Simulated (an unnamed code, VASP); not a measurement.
# One calculation of Al, two programs

INCAR

```
SYSTEM = Al
PREC     = Accurate       ! precision mode
ENCUT    = 520            ! plane-wave cutoff, eV
EDIFF    = 1E-6           ! SCF threshold, eV
ISMEAR   = 0              ! smearing method
SIGMA    = 0.15           ! smearing width, eV
LREAL    = .FALSE.        ! projectors in reciprocal space
LASPH    = .TRUE.         ! aspherical terms in the spheres
NELM     = 100            ! most SCF steps
ALGO     = Fast           ! electronic algorithm
ISIF     = 2              ! what is computed and relaxed
LWAVE    = .FALSE.        ! write WAVECAR
LCHARG   = .FALSE.        ! write CHGCAR
GGA      = PE             ! functional
IVDW     = 12             ! dispersion correction
NBANDS   = 22             ! bands
```

File KPOINTS:

```
Automatic mesh
0
G
  14 14 14
  0 0 0
```

Contents of POSCAR:

```
Al
1.0
   -3.9827256583      3.9827256583      0.0000000000
   -3.9827256583      0.0000000000      3.9827256583
    0.0000000000      3.9827256583      3.9827256583
Al
8
Direct
   -0.0251084329      0.0251084329     -0.0251084329
    0.5000000000      0.0000000000      0.0000000000
    0.0000000000      0.5000000000      0.0000000000
    0.0000000000      0.0000000000      0.5000000000
    0.5000000000      0.5000000000      0.0000000000
    0.5000000000      0.0000000000      0.5000000000
    0.0000000000      0.5000000000      0.5000000000
    0.5000000000      0.5000000000      0.5000000000
```

Input for the unnamed code:

```yaml
crystal:
  lattice:
    - [-3.9827256583, 3.9827256583, 0.0]
    - [-3.9827256583, 0.0, 3.9827256583]
    - [0.0, 3.9827256583, 3.9827256583]
  atoms:
    - { symbol: Al, position: [-0.0251084329, 0.0251084329, -0.0251084329] }
    - { symbol: Al, position: [0.5, 0.0, 0.0] }
    - { symbol: Al, position: [0.0, 0.5, 0.0] }
    - { symbol: Al, position: [0.0, 0.0, 0.5] }
    - { symbol: Al, position: [0.5, 0.5, 0.0] }
    - { symbol: Al, position: [0.5, 0.0, 0.5] }
    - { symbol: Al, position: [0.0, 0.5, 0.5] }
    - { symbol: Al, position: [0.5, 0.5, 0.5] }
basis:
  ecutwfc: 420
kpoints:
  mp_grid: { grid: [14, 14, 14] }
hamiltonian:
  xc: pbe
  dispersion: d3bj
scf:
  occupations: { method: gaussian, width: 0.15 }
output:
  forces: true
  stress: true
  eigenvalues: true
```

Alike in both runs: task single point; functional PBE; dispersion D3(BJ); k mesh 14 × 14 × 14; occupations gaussian, width 0.15 eV; no spin polarisation.

|  | VASP | unnamed code |
| --- | --- | --- |
| version | VASP 6.6.1 | unnamed code |
| potentials or method | VASP PAW PBE potentials, release 64 (Al) | scalar-relativistic, plane waves, PAW |
| plane-wave cutoff (eV) | 520 | 420 |
| valence electrons in the cell | 24 | 24 |

```csv
,VASP,unnamed code,unnamed code less VASP
gap on the k mesh at the Fermi level (eV),none,none,-
pressure (GPa),0.4,0.4,+0.04
"traceless stress, the component that is largest in VASP (GPa)",0.07,0.07,-0.002
rms of the force components (eV/Å),0.288,0.288,+0.0001
```

Atom by atom the forces differ by 0.000 eV/Å (rms over components). A gap of «none» marks a metal or a gap that the smearing closes.

Time and hardware:

- unnamed code: 12 s of wall time on 1 thread of an AMD EPYC 9R45 (Zen 5), started by `dft run input.yaml --threads 1 --pin off --max-ram 2560MiB --backend cpu --events-out ev --progress --plain --runs-dir out`.

Each time is that of a single run on a shared host, so it is rough. A time includes anything else that the run computed. The unnamed code was a development build. These times show the scale of the cost.
